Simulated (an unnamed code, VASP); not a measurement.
**One calculation of Ba2O, two programs**

```
Ba O
1.0
    -1.76553    1.76553    7.20582
     1.76553   -1.76553    7.20582
     1.76553    1.76553   -7.20582
Ba O
2 1
Direct
  0.61025 0.61025 0.00000
  0.38975 0.38975 0.00000
  0.00000 0.00000 0.00000
```

Alike in both runs: functional PBE; k mesh 18 × 18 × 18; occupations gaussian, width 0.1 eV; no spin polarisation.

The unnamed code relaxed the structure, and its values are those at the end. VASP's run is a single point on that final structure, the one shown.

|  | VASP | unnamed code |
| --- | --- | --- |
| version | VASP 6.6.1 | unnamed code |
| potentials or method | VASP PAW PBE potentials, release 64 (Ba_sv, O) | scalar-relativistic, plane waves, PAW |
| plane-wave cutoff (eV) | 520 | 420 |
| valence electrons in the cell | 26 | 26 |

VASP gave:

- gap on the k mesh at the Fermi level (eV): none
- pressure (GPa): 1.0
- rms of the force components (eV/Å): 0.095

Estimate the unnamed code's values.

gap on the k mesh at the Fermi level (eV): none; pressure (GPa): 0.0; rms of the force components (eV/Å): 0.003.

A gap of «none» marks a metal or a gap that the smearing closes.

Spin-orbit coupling is off throughout.

Time and hardware:

|  | unnamed code | VASP |
| --- | --- | --- |
| wall time | 6.6 min | not given |
| run on | 1 thread | 1 core |
| processor | Intel Xeon Platinum 8259CL (Skylake/Cascade Lake) | AMD EPYC 9R45 (Zen 5) |
| launch command | `dft run input.yaml --threads 1 --pin off --max-ram 2560MiB --backend cpu --events-out ev --progress --plain --runs-dir out` | `mpirun -np 1 vasp_std > vasp.out` |

Each run was timed once on a host shared with other jobs, which can slow it. The unnamed code's time covers its whole relaxation, of 5 steps. The unnamed code was a development build. These times show the scale of the cost.
